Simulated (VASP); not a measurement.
# RaB (P-6m2) in VASP: notebook

RaB is run at these levels: PBE; tasks: relaxation of shape and atoms at fixed volume.

Everything below comes from runs of VASP 6.6.1. Logs are shortened: lines on timing, memory, paths and dates and some standing lists are left out, and cuts for length are marked.

## 1. The cell of the first run

Symmetry: P-6m2, No. 187, hexagonal system. Conventional cell: a = 4.428 Å, b = 4.428 Å, c = 4.008 Å, α = 90.00°, β = 90.00°, γ = 120.00°. Within 4.5 Å of Ra (site symmetry -6m2) lie 6 B at 3.25 Å and 8 Ra at 4.01 to 4.43 Å. B (site symmetry -6m2) has 6 Ra at 3.25 Å and 8 B at 4.01 to 4.43 Å within 4.5 Å.

## 2. Relaxation of shape and atoms at fixed volume, PBE (34.02 Å³/atom)

The input, INCAR:

```
SYSTEM = RaB
PREC     = Accurate       ! precision mode
ENCUT    = 500            ! plane-wave cutoff, eV
EDIFF    = 1E-7           ! SCF threshold, eV
ISMEAR   = 0              ! smearing method
SIGMA    = 0.05           ! smearing width, eV
LREAL    = .FALSE.        ! projectors in reciprocal space
LASPH    = .TRUE.         ! aspherical terms in the spheres
NELM     = 120            ! most SCF steps
ALGO     = Normal         ! electronic algorithm
ISIF     = 4              ! what is computed and relaxed
LWAVE    = .FALSE.        ! write WAVECAR
LCHARG   = .FALSE.        ! write CHGCAR
GGA      = PE             ! functional
IBRION   = 2              ! ionic algorithm
NSW      = 60             ! ionic steps
EDIFFG   = -0.04          ! ionic threshold
GGA_COMPAT= .FALSE.      
NELMIN   = 4
```

The input, KPOINTS:

```
Automatic mesh
0
G
  6 6 4
  0 0 0
```

The input, POSCAR:

```
RaB
1.0
    4.4276015454      0.0000000000      0.0000000000
   -2.2138007727      3.8344154161      0.0000000000
    0.0000000000      0.0000000000      4.0082128028
Ra B
1 1
Direct
    0.0000000000      0.0000000000      0.0000000000
    0.6666666667      0.3333333333      0.5000000000
```

Potentials or basis: VASP PAW PBE potentials, release 64 (Ra_sv, B).

The run is started by

```sh
> cat potpaw_PBE.64/Ra_sv/POTCAR potpaw_PBE.64/B/POTCAR > POTCAR
> mpirun -np 1 vasp_std > vasp.out
```

OUTCAR:

```text
SYSTEM = RaB
   PREC = Accurate
   ENCUT = 500
   EDIFF = 1E-7
   ISMEAR = 0
   LREAL = .FALSE.
   LASPH = .TRUE.
   NELM = 120
   ISIF = 4
   GGA = PE
   IBRION = 2
   NSW = 60
   EDIFFG = -0.04
   NELMIN = 4

 ion  position               nearest neighbor table
   1  0.000  0.000  0.000-
   2  0.667  0.333  0.500-

  LATTYP: Found a hexagonal cell.
 ALAT       =     4.4276015454
 C/A-ratio  =     0.9052785716

  Lattice vectors:

 A1 = (   4.4276015454,   0.0000000000,   0.0000000000)
 A2 = (  -2.2138007727,   3.8344154161,   0.0000000000)
 A3 = (   0.0000000000,   0.0000000000,   4.0082128028)

Analysis of symmetry for initial positions (statically):
=====================================================================
 Subroutine PRICEL returns:
 Original cell was already a primitive cell.

 Routine SETGRP: Setting up the symmetry group for a
 hexagonal supercell.

 Subroutine GETGRP returns: Found 12 space group operations
 (whereof 12 operations were pure point group operations)
 out of a pool of 24 trial point group operations.

The static configuration has the point symmetry D_3h.

Analysis of symmetry for dynamics (positions and initial velocities):
=====================================================================
 Subroutine PRICEL returns:
 Original cell was already a primitive cell.

 Routine SETGRP: Setting up the symmetry group for a
 hexagonal supercell.

 Subroutine GETGRP returns: Found 12 space group operations
 (whereof 12 operations were pure point group operations)
 out of a pool of 24 trial point group operations.

The dynamic configuration has the point symmetry D_3h.

 Subroutine INISYM returns: Found 12 space group operations
 (whereof 12 operations are pure point group operations),
 and found     1 'primitive' translations

----------------------------------------------------------------------------------------

                                     Primitive cell

  volume of cell :      68.0485

  direct lattice vectors                    reciprocal lattice vectors
     4.427601545  0.000000000  0.000000000     0.225855915  0.130397974  0.000000000
    -2.213800773  3.834415416  0.000000000     0.000000000  0.260795947  0.000000000
     0.000000000  0.000000000  4.008212803     0.000000000  0.000000000  0.249487752

  length of vectors
     4.427601545  4.427601545  4.008212803     0.260795947  0.260795947  0.249487752

  position of ions in fractional coordinates (direct lattice)
     0.000000000  0.000000000  0.000000000
     0.666666667  0.333333333  0.500000000

  ion indices of the primitive-cell ions
   primitive index   ion index
                 1           1
                 2           2

----------------------------------------------------------------------------------------

 KPOINTS: Automatic mesh

Automatic generation of k-mesh.
 Grid dimensions read from file:
 generate k-points for:    6    6    4

 Generating k-lattice:

  Cartesian coordinates                     Fractional coordinates (reciprocal lattice)
     0.037642653  0.021732996  0.000000000     0.166666667  0.000000000  0.000000000
     0.000000000  0.043465991  0.000000000     0.000000000  0.166666667  0.000000000
     0.000000000  0.000000000  0.062371938     0.000000000  0.000000000  0.250000000

  Length of vectors
     0.043465991  0.043465991  0.062371938

  Shift w.r.t. Gamma in fractional coordinates (k-lattice)
     0.000000000  0.000000000  0.000000000

 Subroutine IBZKPT returns following result:
 ===========================================

 Found     21 irreducible k-points:

 Following reciprocal coordinates:
            Coordinates               Weight
  0.000000  0.000000  0.000000      1.000000
  0.166667  0.000000  0.000000      6.000000
  0.333333  0.000000  0.000000      6.000000
  0.500000  0.000000  0.000000      3.000000
  0.166667  0.166667  0.000000      6.000000
  0.333333  0.166667  0.000000     12.000000
[... 13 lines left out ...]
  0.333333  0.166667  0.500000     12.000000
  0.333333  0.333333  0.500000      2.000000
   k-points           NKPTS =     21   k-points in BZ     NKDIM =     21   number of bands    NBANDS=     10
   number of dos      NEDOS =    301   number of ions     NIONS =      2
   total plane-waves  NPLWV =  30720
   dimension x,y,z NGX =    32 NGY =   32 NGZ =   30
   dimension x,y,z NGXF=    64 NGYF=   64 NGZF=   60
   ions per type =               1   1
   NGX,Y,Z   is equivalent  to a cutoff of  12.02, 12.02, 12.44 a.u.
   NGXF,Y,Z  is equivalent  to a cutoff of  24.03, 24.03, 24.89 a.u.
 SYSTEM =  RaB
   PREC   = accura    normal or accurate (medium, high low for compatibility)
   ISTART =      0    job   : 0-new  1-cont  2-samecut
   ICHARG =      2    charge: 1-file 2-atom 10-const
   ISPIN  =      1    spin polarized calculation?
   LNONCOLLINEAR =      F non collinear calculations
   LSORBIT =      F    spin-orbit coupling
   LASPH  =      T    aspherical Exc in radial PAW
   ENCUT  =  500.0 eV  36.75 Ry    6.06 a.u.   8.07  8.07  7.31*2*pi/ulx,y,z
   NELM   =    120;   NELMIN=  4; NELMDL= -5     # of ELM steps
   EDIFF  = 0.1E-06   stopping-criterion for ELM
   LREAL  =      F    real-space projection
   EDIFFG = -.4E-01   stopping-criterion for IOM
   NSW    =     60    number of steps for IOM
   IBRION =      2    ionic relax: 0-MD 1-quasi-New 2-CG
   NFREE  =      1    steps in history (QN), initial steepest desc. (CG)
   ISIF   =      4    stress and relaxation
   ISYM   =      2    0-nonsym 1-usesym 2-fastsym
   POTIM  = 0.5000    time-step for ionic-motion
   TEBEG  =    0.0;   TEEND  =   0.0 temperature during run
   PSTRESS=    0.0 pullay stress
   NELECT =      13.0000    total number of electrons
   NUPDOWN=      -1.0000    fix difference up-down
   EMIN   =  10.00;   EMAX   =-10.00  energy-range for DOS
   EFERMI =   0.00;   METHOD = LEGACY
   ISMEAR =     0;   SIGMA  =   0.05  broadening in eV -4-tet -1-fermi 0-gaus
   EFERMI_NEDOS =   21; number of points for ismear=-14 and -15
   IALGO  =     38    algorithm
   IMIX   =      4    mixing-type and parameters
     AMIX     =   0.40;   BMIX     =  1.00
     AMIX_MAG =   1.60;   BMIX_MAG =  1.00
  volume/ion in A,a.u.               =      34.02       229.61
  Fermi-wavevector in a.u.,A,eV,Ry     =   0.942866  1.781758 12.095519  0.888996
  Thomas-Fermi vector in A             =   2.070517
   LORBIT       =      0    0 simple, 1 ext, 2 COOP (PROOUT), +10 PAW based schemes
   GGA     = PE    functional components
   LHFCALC =     F    Hartree Fock is set to
   AEXX    =    0.0000 exact exchange contribution
   IVDW    =     0    specifies the selected vdW correction
   LEPSILON=     F    determine dielectric tensor
   LRPA    =     F    only Hartree local field effects (RPA)
 conjugate gradient relaxation of ions
 non-spin polarized calculation
 Gauss-broadening in eV      SIGMA  =   0.05
  energy-cutoff  :      500.00
  volume of cell :       68.05
 maximum number of plane-waves:      1740
   NGX = 17   NGY = 17   NGZ = 15

--------------------------------------- Ionic step        1  -------------------------------------------

 number of electron      13.0000002 magnetization

 Free energy of the ion-electron system (eV)
  ---------------------------------------------------
  ext. energy  EPLUGINS =         0.00000000
  ---------------------------------------------------
  free energy    TOTEN  =        -5.34917792 eV

  energy without entropy =       -5.34643000  energy(sigma->0) =       -5.34780396

------------------------ aborting loop because EDIFF is reached ----------------------------------------

  FORCE on cell =-STRESS in cart. coord.  units (eV):
  Direction    XX          YY          ZZ          XY          YZ          ZX
  --------------------------------------------------------------------------------------
  -------------------------------------------------------------------------------------
  Total       -0.7083705     -0.7083705     -0.9282203      0.0000000      0.0000000      0.0000000
  in kB      -16.6783309    -16.6783309    -21.8546162      0.0000000      0.0000000      0.0000000
  external PRESSURE =     -18.4037593 kB  Pullay stress =       0.0000000 kB

 VOLUME and BASIS-vectors are now :
 -----------------------------------------------------------------------------
  energy-cutoff  :      500.00
  volume of cell :       68.05
      direct lattice vectors                 reciprocal lattice vectors
     4.427601545  0.000000000  0.000000000     0.225855915  0.130397974  0.000000000
    -2.213800773  3.834415416  0.000000000     0.000000000  0.260795947  0.000000000
     0.000000000  0.000000000  4.008212803     0.000000000  0.000000000  0.249487752

 POSITION                                       TOTAL-FORCE (eV/Angst)
 -----------------------------------------------------------------------------------
      0.00000      0.00000      0.00000        -0.000000      0.000000      0.000000
      2.21380      1.27814      2.00411         0.000000     -0.000000      0.000000
 -----------------------------------------------------------------------------------
    total drift:                               -0.000000      0.000000      0.000000

  FREE ENERGIE OF THE ION-ELECTRON SYSTEM (eV)
  ---------------------------------------------------
  free  energy   TOTEN  =        -5.3491779224 eV

  energy  without entropy=       -5.3464299984  energy(sigma->0) =       -5.34780396

--------------------------------------- Ionic step        2  -------------------------------------------

 number of electron      13.0000002 magnetization

 Free energy of the ion-electron system (eV)
  ---------------------------------------------------
  ext. energy  EPLUGINS =         0.00000000
  ---------------------------------------------------
  free energy    TOTEN  =        -5.34976027 eV

  energy without entropy =       -5.34708685  energy(sigma->0) =       -5.34842356

 E-fermi :   2.8476     XC(G=0):  -8.5433

 val. band max:        2.7446068559   @ k =   0.3333   0.0000   0.5000
 cond. band min:       2.8522845501   @ k =   0.3333   0.0000   0.5000
 fundamental gap:      0.1076776942
 Fermi energy:         2.8476441885

 k-point     1 :       0.0000    0.0000    0.0000
  band No.  band energies     occupation
      1     -26.8416      2.00000
      2      -8.3732      2.00000
      3      -8.3732      2.00000
      4      -8.2256      2.00000
      5      -3.4220      2.00000
      6       3.0892      0.00000
      7       3.0892      0.00000
      8       4.0743      0.00000
      9       4.3951      0.00000
     10       5.4882      0.00000

 k-point     2 :       0.1667    0.0000    0.0000
  band No.  band energies     occupation
      1     -26.8339      2.00000
      2      -8.6043      2.00000
      3      -8.4176      2.00000
      4      -8.2001      2.00000
      5      -3.0743      2.00000
      6       2.4066      2.00000
      7       3.2838      0.00000
      8       4.1424      0.00000
      9       4.3556      0.00000
     10       6.5047      0.00000
[... 235 lines left out ...]
 k-point    21 :       0.3333    0.3333    0.5000
  band No.  band energies     occupation
      1     -26.7538      2.00000
      2      -9.1564      2.00000
      3      -8.7403      2.00000
      4      -8.6689      2.00000
      5      -2.4475      2.00000
      6       1.3694      2.00000
      7       2.5926      2.00000
      8       4.0474      0.00000
      9       6.1214      0.00000
     10       7.8888      0.00000

------------------------ aborting loop because EDIFF is reached ----------------------------------------

  FORCE on cell =-STRESS in cart. coord.  units (eV):
  Direction    XX          YY          ZZ          XY          YZ          ZX
  --------------------------------------------------------------------------------------
  -------------------------------------------------------------------------------------
  Total       -0.7468167     -0.7468167     -0.8557410      0.0000000      0.0000000     -0.0000000
  in kB      -17.5835335    -17.5835335    -20.1481178      0.0000000      0.0000000     -0.0000000
  external PRESSURE =     -18.4383949 kB  Pullay stress =       0.0000000 kB

 VOLUME and BASIS-vectors are now :
 -----------------------------------------------------------------------------
  energy-cutoff  :      500.00
  volume of cell :       68.05
      direct lattice vectors                 reciprocal lattice vectors
     4.435442047  0.000000000  0.000000000     0.225456671  0.130167470 -0.000000000
    -2.217721023  3.841205490 -0.000000000     0.000000000  0.260334940 -0.000000000
     0.000000000  0.000000000  3.994054745     0.000000000  0.000000000  0.250372132

 POSITION                                       TOTAL-FORCE (eV/Angst)
 -----------------------------------------------------------------------------------
      4.43544      0.00000     -0.00000         0.000000      0.000000      0.000000
      2.21772      1.28040      1.99703        -0.000000     -0.000000     -0.000000
 -----------------------------------------------------------------------------------
    total drift:                               -0.000000      0.000000     -0.000000

  FREE ENERGIE OF THE ION-ELECTRON SYSTEM (eV)
  ---------------------------------------------------
  free  energy   TOTEN  =        -5.3497602735 eV

  energy  without entropy=       -5.3470868524  energy(sigma->0) =       -5.34842356

 reached required accuracy - stopping structural energy minimisation
```

Run time: 42 s. Hardware: 1 thread of Intel Xeon 8259CL, shared host; peak memory 0.19 GiB.

Results:

* Free energy: -5.3498 eV
* Energy gained by relaxing: 0.3 meV/atom
* Ionic steps: 2
* Pressure after relaxing: -1.8 GPa
* Band gap on the k mesh: zero (an odd number of electrons rules out a gap without spin polarisation)

Step by step:
| step | energy change (eV) | largest force (eV/Å) | pressure (GPa) | volume (Å³) |
| --- | --- | --- | --- | --- |
| 1 | 0.0000 | 0.0000 | -1.84 | 68.05 |
| 2 | -0.0006 | 0.0000 | -1.84 | 68.05 |

Final structure:
```
Ra B
1.0
     4.43544    0.00000    0.00000
    -2.21772    3.84121    0.00000
     0.00000    0.00000    3.99405
Ra B
1 1
Direct
  0.00000 0.00000 0.00000
  0.66667 0.33333 0.50000
```

Levels at points of the mesh, in eV from the Fermi level:
| k point | band 3 | band 4 | band 5 | band 6 | band 7 | band 8 | band 9 | band 10 |
| --- | --- | --- | --- | --- | --- | --- | --- | --- |
| (0.00, 0.00, 0.00) | -11.22 | -11.07 | -6.27 | 0.24 | 0.24 | 1.23 | 1.55 | 2.64 |
| (0.50, 0.00, 0.00) | -11.39 | -10.97 | -4.97 | -1.40 | 0.66 | 0.96 | 1.43 | 5.15 |
| (0.00, 0.00, 0.50) | -11.09 | -11.09 | -4.43 | -2.03 | 0.53 | 0.53 | 3.57 | 3.57 |
| (0.50, 0.00, 0.50) | -11.75 | -11.24 | -5.27 | -0.76 | -0.26 | -0.20 | 3.12 | 4.98 |

Caveat: the k points lie up to 0.39 Å⁻¹ apart in the final cell, too coarse for converged energies and pressures of a metal; spin-orbit coupling is left out, which moves the levels of the heavy elements; an odd number of electrons without spin polarisation forces a metal; a magnetic or distorted state may lie lower.

(Continued in part 2 of 2.)

The gap in the log of VASP goes by the Fermi energy; the results here count the filled bands.